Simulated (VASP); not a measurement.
# In2TeBr4 (I4/mmm) in VASP: single point with PBE

Aim: the single point of In2TeBr4 with PBE.

Program: VASP 6.6.1. These are calculated values, not measurements. Logs are shortened: lines on timing, memory, paths and dates and some standing lists are left out, and cuts for length are marked.

### 1 The cell of the first run

It takes space group I4/mmm (No. 139, tetragonal). Conventional cell: a = 7.837 Å, b = 7.837 Å, c = 8.528 Å, α = 90.00°, β = 90.00°, γ = 90.00°. Within 4.6 Å of In (site symmetry -4m2) lie 8 Br at 3.50 Å and 2 In at 4.26 Å and 4 Te at 4.46 Å. Te (site symmetry 4/mmm) has 4 Br at 2.79 Å within 3.7 Å. Within 3.7 Å of Br (site symmetry m2m) lie 1 Te at 2.79 Å and 4 In at 3.50 Å.

The cell was generated, and may not be a known phase.

### 2 Single point, PBE

INCAR reads:

```
PREC = Accurate
ENCUT = 500
EDIFF = 1E-6
ISMEAR = 0
SIGMA = 0.15
LREAL = F
LASPH = T
NELM = 120
ALGO = Normal
ISIF = 2
LWAVE = F
LCHARG = T
GGA = PE
LELF = T
LVHAR = T
NBANDS = 39
GGA_COMPAT = F
```

KPOINTS reads:

```
Automatic mesh
0
Gamma
  3 3 3
```

POSCAR reads:

```
In2TeBr4
1.0
   -3.9185755220      3.9185755220      4.2639624963
    3.9185755220     -3.9185755220      4.2639624963
    3.9185755220      3.9185755220     -4.2639624963
In Te Br
2 1 4
Direct
    0.7500000000      0.2500000000      0.5000000000
    0.2500000000      0.7500000000      0.5000000000
    0.0000000000      0.0000000000      0.0000000000
    0.2514304856      0.2514304856      0.5028609712
    0.2514304856      0.7485695144      0.0000000000
    0.7485695144      0.7485695144      0.4971390288
    0.7485695144      0.2514304856      0.0000000000
```

Potentials or basis: VASP PAW PBE potentials, release 64 (In_d, Te, Br).

The run is started by

```bash
$ cat potpaw_PBE.64/In_d/POTCAR potpaw_PBE.64/Te/POTCAR potpaw_PBE.64/Br/POTCAR > POTCAR
$ mpirun -np 1 vasp_std > vasp.out
```

OUTCAR:

```text
PREC = Accurate
   ENCUT = 500
   EDIFF = 1E-6
   ISMEAR = 0
   LREAL = F
   LASPH = T
   NELM = 120
   ISIF = 2
   GGA = PE

 ion  position               nearest neighbor table
   1  0.750  0.250  0.500-
   2  0.250  0.750  0.500-
   3  0.000  0.000  0.000-   5 2.79   7 2.79   4 2.79   6 2.79
   4  0.251  0.251  0.503-   3 2.79
   5  0.251  0.749  0.000-   3 2.79
   6  0.749  0.749  0.497-   3 2.79
   7  0.749  0.251  0.000-   3 2.79

  LATTYP: Found a body centered tetragonal cell.
 ALAT       =     7.8371510440
 C/A-ratio  =     1.0881409513

  Lattice vectors:

 A1 = (  -3.9185755220,   3.9185755220,   4.2639624963)
 A2 = (   3.9185755220,  -3.9185755220,   4.2639624963)
 A3 = (   3.9185755220,   3.9185755220,  -4.2639624963)

Analysis of symmetry for initial positions (statically):
=====================================================================
 Subroutine PRICEL returns:
 Original cell was already a primitive cell.

 Routine SETGRP: Setting up the symmetry group for a
 body centered tetragonal supercell.

 Subroutine GETGRP returns: Found 16 space group operations
 (whereof 16 operations were pure point group operations)
 out of a pool of 16 trial point group operations.

The static configuration has the point symmetry D_4h.

Analysis of symmetry for dynamics (positions and initial velocities):
=====================================================================
 Subroutine PRICEL returns:
 Original cell was already a primitive cell.

 Routine SETGRP: Setting up the symmetry group for a
 body centered tetragonal supercell.

 Subroutine GETGRP returns: Found 16 space group operations
 (whereof 16 operations were pure point group operations)
 out of a pool of 16 trial point group operations.

The dynamic configuration has the point symmetry D_4h.

 Subroutine INISYM returns: Found 16 space group operations
 (whereof 16 operations are pure point group operations),
 and found     1 'primitive' translations

----------------------------------------------------------------------------------------

                                     Primitive cell

  volume of cell :     261.8966

  direct lattice vectors                    reciprocal lattice vectors
    -3.918575522  3.918575522  4.263962496     0.000000000  0.127597388  0.117261819
     3.918575522 -3.918575522  4.263962496     0.127597388  0.000000000  0.117261819
     3.918575522  3.918575522 -4.263962496     0.127597388  0.127597388  0.000000000

  length of vectors
     6.992270333  6.992270333  6.992270333     0.173295781  0.173295781  0.180449956

  position of ions in fractional coordinates (direct lattice)
     0.750000000  0.250000000  0.500000000
     0.250000000  0.750000000  0.500000000
     0.000000000  0.000000000  0.000000000
     0.251430486  0.251430486  0.502860971
     0.251430486  0.748569514  0.000000000
     0.748569514  0.748569514  0.497139029
     0.748569514  0.251430486  0.000000000

  ion indices of the primitive-cell ions
   primitive index   ion index
                 1           1
                 2           2
                 3           3
                 4           4
                 5           5
                 6           6
                 7           7

----------------------------------------------------------------------------------------

 KPOINTS: Automatic mesh

Automatic generation of k-mesh.
 Grid dimensions read from file:
 generate k-points for:    3    3    3

 Generating k-lattice:

  Cartesian coordinates                     Fractional coordinates (reciprocal lattice)
     0.000000000  0.042532463  0.039087273     0.333333333 -0.000000000  0.000000000
     0.042532463  0.000000000  0.039087273    -0.000000000  0.333333333  0.000000000
     0.042532463  0.042532463  0.000000000     0.000000000  0.000000000  0.333333333

  Length of vectors
     0.057765260  0.057765260  0.060149985

  Shift w.r.t. Gamma in fractional coordinates (k-lattice)
     0.000000000  0.000000000  0.000000000

 Subroutine IBZKPT returns following result:
 ===========================================

 Found      6 irreducible k-points:

 Following reciprocal coordinates:
            Coordinates               Weight
  0.000000  0.000000  0.000000      1.000000
  0.333333  0.000000 -0.000000      8.000000
  0.333333  0.333333  0.000000      8.000000
 -0.333333  0.333333  0.000000      4.000000
 -0.333333  0.333333  0.333333      4.000000
 -0.333333 -0.333333  0.333333      2.000000
   k-points           NKPTS =      6   k-points in BZ     NKDIM =      6   number of bands    NBANDS=     39
   number of dos      NEDOS =    301   number of ions     NIONS =      7
   total plane-waves  NPLWV = 157464
   dimension x,y,z NGX =    54 NGY =   54 NGZ =   54
   dimension x,y,z NGXF=   108 NGYF=  108 NGZF=  108
   ions per type =               2   1   4
   NGX,Y,Z   is equivalent  to a cutoff of  12.84, 12.84, 12.84 a.u.
   NGXF,Y,Z  is equivalent  to a cutoff of  25.68, 25.68, 25.68 a.u.
 SYSTEM =  unknown system
   PREC   = accura    normal or accurate (medium, high low for compatibility)
   ISTART =      0    job   : 0-new  1-cont  2-samecut
   ICHARG =      2    charge: 1-file 2-atom 10-const
   ISPIN  =      1    spin polarized calculation?
   LNONCOLLINEAR =      F non collinear calculations
   LSORBIT =      F    spin-orbit coupling
   LASPH  =      T    aspherical Exc in radial PAW
   ENCUT  =  500.0 eV  36.75 Ry    6.06 a.u.  12.75 12.75 12.75*2*pi/ulx,y,z
   NELM   =    120;   NELMIN=  2; NELMDL= -5     # of ELM steps
   EDIFF  = 0.1E-05   stopping-criterion for ELM
   LREAL  =      F    real-space projection
   EDIFFG = 0.1E-04   stopping-criterion for IOM
   NSW    =      0    number of steps for IOM
   IBRION =     -1    ionic relax: 0-MD 1-quasi-New 2-CG
   NFREE  =      0    steps in history (QN), initial steepest desc. (CG)
   ISIF   =      2    stress and relaxation
   ISYM   =      2    0-nonsym 1-usesym 2-fastsym
   POTIM  = 0.5000    time-step for ionic-motion
   TEBEG  =    0.0;   TEEND  =   0.0 temperature during run
   PSTRESS=    0.0 pullay stress
   NELECT =      60.0000    total number of electrons
   NUPDOWN=      -1.0000    fix difference up-down
   EMIN   =  10.00;   EMAX   =-10.00  energy-range for DOS
   EFERMI =   0.00;   METHOD = LEGACY
   ISMEAR =     0;   SIGMA  =   0.15  broadening in eV -4-tet -1-fermi 0-gaus
   EFERMI_NEDOS =   21; number of points for ismear=-14 and -15
   IALGO  =     38    algorithm
   IMIX   =      4    mixing-type and parameters
     AMIX     =   0.40;   BMIX     =  1.00
     AMIX_MAG =   1.60;   BMIX_MAG =  1.00
  volume/ion in A,a.u.               =      37.41       252.48
  Fermi-wavevector in a.u.,A,eV,Ry     =   1.001725  1.892986 13.652815  1.003454
  Thomas-Fermi vector in A             =   2.134166
   LORBIT       =      0    0 simple, 1 ext, 2 COOP (PROOUT), +10 PAW based schemes
   GGA     = PE    functional components
   LHFCALC =     F    Hartree Fock is set to
   AEXX    =    0.0000 exact exchange contribution
   IVDW    =     0    specifies the selected vdW correction
   LEPSILON=     F    determine dielectric tensor
   LRPA    =     F    only Hartree local field effects (RPA)
 non-spin polarized calculation
 Gauss-broadening in eV      SIGMA  =   0.15
  energy-cutoff  :      500.00
  volume of cell :      261.90
 maximum number of plane-waves:      6700
 NGX is ok and might be reduce to    54

 number of electron      60.0000010 magnetization

 Free energy of the ion-electron system (eV)
  ---------------------------------------------------
  ext. energy  EPLUGINS =         0.00000000
  ---------------------------------------------------
  free energy    TOTEN  =       -18.32574641 eV

  energy without entropy =      -18.32574641  energy(sigma->0) =      -18.32574641

 E-fermi :   2.3074     XC(G=0):  -7.8355

 val. band max:        1.6317179038   @ k =  -0.3333   0.3333   0.3333
 cond. band min:       3.1011668712   @ k =  -0.3333   0.3333   0.3333
 fundamental gap:      1.4694489674
 Fermi energy:         2.3073712731

 k-point     1 :       0.0000    0.0000    0.0000
  band No.  band energies     occupation
      1     -13.2743      2.00000
      2     -12.8519      2.00000
      3     -12.8519      2.00000
      4     -12.7044      2.00000
      5     -12.1527      2.00000
      6     -12.1313      2.00000
[... 31 lines left out ...]
     38       6.6830      0.00000
     39       7.2644      0.00000

 k-point     2 :       0.3333    0.0000   -0.0000
  band No.  band energies     occupation
      1     -13.2047      2.00000
      2     -12.8991      2.00000
      3     -12.8117      2.00000
      4     -12.7108      2.00000
      5     -12.1445      2.00000
      6     -12.1314      2.00000
[... 31 lines left out ...]
     38       6.2478      0.00000
     39       7.5909      0.00000

 k-point     3 :       0.3333    0.3333    0.0000
  band No.  band energies     occupation
      1     -13.1449      2.00000
      2     -12.8742      2.00000
      3     -12.8596      2.00000
      4     -12.7228      2.00000
      5     -12.1445      2.00000
      6     -12.1375      2.00000
[... 31 lines left out ...]
     38       6.1907      0.00000
     39       8.0115      0.00000

 k-point     4 :      -0.3333    0.3333    0.0000
  band No.  band energies     occupation
      1     -13.1708      2.00000
      2     -12.8849      2.00000
      3     -12.8164      2.00000
      4     -12.7613      2.00000
      5     -12.1527      2.00000
      6     -12.1319      2.00000
[... 31 lines left out ...]
     38       6.6556      0.00000
     39       7.5753      0.00000

 k-point     5 :      -0.3333    0.3333    0.3333
  band No.  band energies     occupation
      1     -13.1655      2.00000
      2     -12.9105      2.00000
      3     -12.8310      2.00000
      4     -12.6521      2.00000
      5     -12.1525      2.00000
      6     -12.1330      2.00000
[... 31 lines left out ...]
     38       6.1070      0.00000
     39       7.6004      0.00000

 k-point     6 :      -0.3333   -0.3333    0.3333
  band No.  band energies     occupation
      1     -13.2072      2.00000
      2     -12.8621      2.00000
      3     -12.8621      2.00000
      4     -12.6164      2.00000
      5     -12.1442      2.00000
      6     -12.1376      2.00000
[... 31 lines left out ...]
     38       5.7877      0.00000
     39       7.5227      0.00000

------------------------ aborting loop because EDIFF is reached ----------------------------------------

  FORCE on cell =-STRESS in cart. coord.  units (eV):
  Direction    XX          YY          ZZ          XY          YZ          ZX
  --------------------------------------------------------------------------------------
  -------------------------------------------------------------------------------------
  Total       -0.1543661     -0.1543661      0.0955010      0.0000000      0.0000000     -0.0000000
  in kB       -0.9443494     -0.9443494      0.5842364      0.0000000      0.0000000     -0.0000000
  external PRESSURE =      -0.4348208 kB  Pullay stress =       0.0000000 kB

 VOLUME and BASIS-vectors are now :
 -----------------------------------------------------------------------------
  energy-cutoff  :      500.00
  volume of cell :      261.90
      direct lattice vectors                 reciprocal lattice vectors
    -3.918575522  3.918575522  4.263962496     0.000000000  0.127597388  0.117261819
     3.918575522 -3.918575522  4.263962496     0.127597388  0.000000000  0.117261819
     3.918575522  3.918575522 -4.263962496     0.127597388  0.127597388  0.000000000

 POSITION                                       TOTAL-FORCE (eV/Angst)
 -----------------------------------------------------------------------------------
     -0.00000      3.91858      2.13198        -0.000000     -0.000000     -0.000000
      3.91858     -0.00000      2.13198        -0.000000     -0.000000     -0.000000
      0.00000      0.00000      0.00000        -0.000000     -0.000000     -0.000000
      1.97050      1.97050     -0.00000        -0.015780     -0.015780     -0.000000
      1.94808     -1.94808      4.26396         0.015780     -0.015780     -0.000000
      1.94808      1.94808      4.26396         0.015780      0.015780      0.000000
     -1.94808      1.94808      4.26396        -0.015780      0.015780     -0.000000
 -----------------------------------------------------------------------------------
    total drift:                               -0.000000      0.000000     -0.000000

  FREE ENERGIE OF THE ION-ELECTRON SYSTEM (eV)
  ---------------------------------------------------
  free  energy   TOTEN  =       -18.3257464064 eV

  energy  without entropy=      -18.3257464064  energy(sigma->0) =      -18.32574641
```

Wall time 59 s (1 thread of Intel Xeon 8481C, shared host); peak memory 0.42 GiB.

Results:

```
Free energy            : -18.3257 eV
Pressure               : 0.0 GPa
Largest force          : 0.022 eV/Å
Band gap on the k mesh : 1.47 eV
```

Forces on the atoms (eV/Å):
```
In   0.000  0.000  0.000
In   0.000  0.000  0.000
Te   0.000  0.000  0.000
Br  -0.016 -0.016  0.000
Br   0.016 -0.016  0.000
Br   0.016  0.016  0.000
Br  -0.016  0.016  0.000
```

Stress tensor (GPa, compression positive):
```
-0.09  0.00  0.00
 0.00 -0.09  0.00
 0.00  0.00  0.06
```

Caveat: spin-orbit coupling is left out, which moves the levels of the heavy elements. A k mesh can miss the band edges.
